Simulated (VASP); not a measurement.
# Tm3BF: relaxation of cell and atoms with PBE

Crystal: Tm3BF.

```
CELL_PARAMETERS angstrom
-4.94554 -0.04932 -0.02815
-0.02883 0.09909 -4.93124
-0.09864 -9.88241 0.19349
ATOMIC_POSITIONS crystal
Tm 0.49628 0.00473 0.00234
Tm 0.49146 0.00460 0.50484
Tm 0.48965 0.49494 0.75244
Tm 0.51665 0.48545 0.25152
Tm 0.99435 0.99372 0.74983
Tm 0.01131 0.99066 0.24668
B 0.49020 0.00809 0.74661
B 0.49424 0.01189 0.24561
F 0.00943 0.99737 0.49490
F 0.00641 0.00855 0.00523
```

```yaml
Program: VASP 6.6.1
Task: relaxation of cell and atoms
Functional: PBE
Potentials_or_basis: VASP PAW PBE potentials, release 64 (Tm_3, B, F), 4f in core
Cutoff: 600 eV
k_mesh: 4 × 4 × 2
Occupations: gaussian, width 0.2 eV
Spin: no spin polarisation
Dipole_correction: no
Further_INCAR_settings: ALGO = Normal; EDIFF = 1e-07; IBRION = 2; EDIFFG = -0.025; NSW = 80; ISIF = 3
```

```yaml
Relaxed_volume: 24.55 Å³/atom
Relaxed_cell: a = 4.929 Å, b = 5.053 Å, c = 9.859 Å, α = 90.03°, β = 90.03°, γ = 89.98°
Space_group_after_relaxing_to_0.1_Å: P4/mmm (No. 123)
Energy_gained_by_relaxing: 25.0 meV/atom
Ionic_steps: 15
Pressure_after_relaxing: 0.0 GPa
Largest_force_after_relaxing: 0.020 eV/Å
Band_gap_on_the_k_mesh: zero (bands 37 and 38 overlap by 0.96 eV)
```

Forces on the atoms (eV/Å):
```
Tm  -0.010  0.000  0.012
Tm  -0.009  0.008  0.002
Tm   0.000 -0.008  0.000
Tm   0.009 -0.006  0.004
Tm  -0.013 -0.002  0.007
Tm   0.004  0.002  0.001
B    0.003 -0.006 -0.005
B   -0.002 -0.002 -0.013
F    0.011  0.016 -0.005
F    0.007 -0.002 -0.003
```

Step by step:
| step | energy change (eV) | largest force (eV/Å) | pressure (GPa) | volume (Å³) |
| --- | --- | --- | --- | --- |
| 1 | 0.0000 | 0.9393 | 1.28 | 240.88 |
| 2 | -0.1913 | 0.3681 | -0.43 | 247.58 |
| 3 | -0.2015 | 0.2406 | -0.88 | 249.70 |
| 4 | -0.2276 | 0.1539 | 0.12 | 245.47 |
| 5 | -0.2280 | 0.1513 | 0.24 | 244.94 |
| 6 | -0.2374 | 0.1127 | 0.11 | 245.26 |
| 7 | -0.2395 | 0.0854 | 0.01 | 245.50 |
| 8 | -0.2431 | 0.0610 | -0.02 | 245.65 |
| 9 | -0.2451 | 0.0871 | -0.05 | 245.87 |
| 10 | -0.2473 | 0.0498 | 0.03 | 245.51 |
| 11 | -0.2482 | 0.0660 | 0.16 | 244.90 |
| 12 | -0.2483 | 0.0605 | 0.12 | 245.07 |
| 13 | -0.2490 | 0.0329 | -0.15 | 246.13 |
| 14 | -0.2491 | 0.0396 | -0.08 | 245.85 |
| 15 | -0.2497 | 0.0205 | -0.01 | 245.54 |

Final structure:
```
Tm B F
1.0
    -4.92927    0.00100   -0.00102
    -0.00061    0.00062   -5.05257
     0.00273   -9.85869    0.00386
Tm B F
6 2 2
Direct
  0.49709 0.00100 0.99992
  0.49712 0.99992 0.50004
  0.50016 0.50030 0.74976
  0.50142 0.49987 0.24988
  0.99901 0.00056 0.74981
  0.99981 0.99961 0.24989
  0.49989 0.99994 0.74993
  0.50051 0.99915 0.24998
  0.00274 0.99952 0.50082
  0.00226 0.00013 0.99997
```

Levels at points of the mesh, in eV from the Fermi level:
```tsv
k point	band 35	band 36	band 37	band 38	band 39	band 40
(0.00, 0.00, 0.00)	-0.35	-0.33	-0.21	-0.21	0.18	0.27
(0.50, 0.00, 0.00)	-0.62	-0.35	-0.01	-0.01	0.18	0.27
(0.00, 0.50, 0.00)	-0.35	-0.05	-0.01	0.06	0.48	0.48
(0.50, 0.50, 0.00)	-0.15	-0.01	0.06	0.81	1.07	1.07
(0.00, 0.00, 0.50)	-0.50	-0.50	-0.08	-0.08	-0.04	-0.04
(0.50, 0.00, 0.50)	-0.85	-0.85	-0.35	-0.35	0.84	0.85
(0.00, 0.50, 0.50)	-0.48	-0.48	0.49	0.49	0.61	0.61
(0.50, 0.50, 0.50)	-0.06	-0.06	0.31	0.31	0.96	0.96
```

Run time: 34 min on 1 thread of AMD EPYC 9R45 96-Core Processor (Zen 5) (shared host), peak memory 0.5 GiB.

Caveat: spin-orbit coupling is left out, which moves the levels of the heavy elements; the 4f electrons are frozen in the core, so they carry no moment and show no levels; the run has no spin polarisation. With open d or f shells a metallic result of PBE can be an artefact of self-interaction; +U or a hybrid may open a gap.
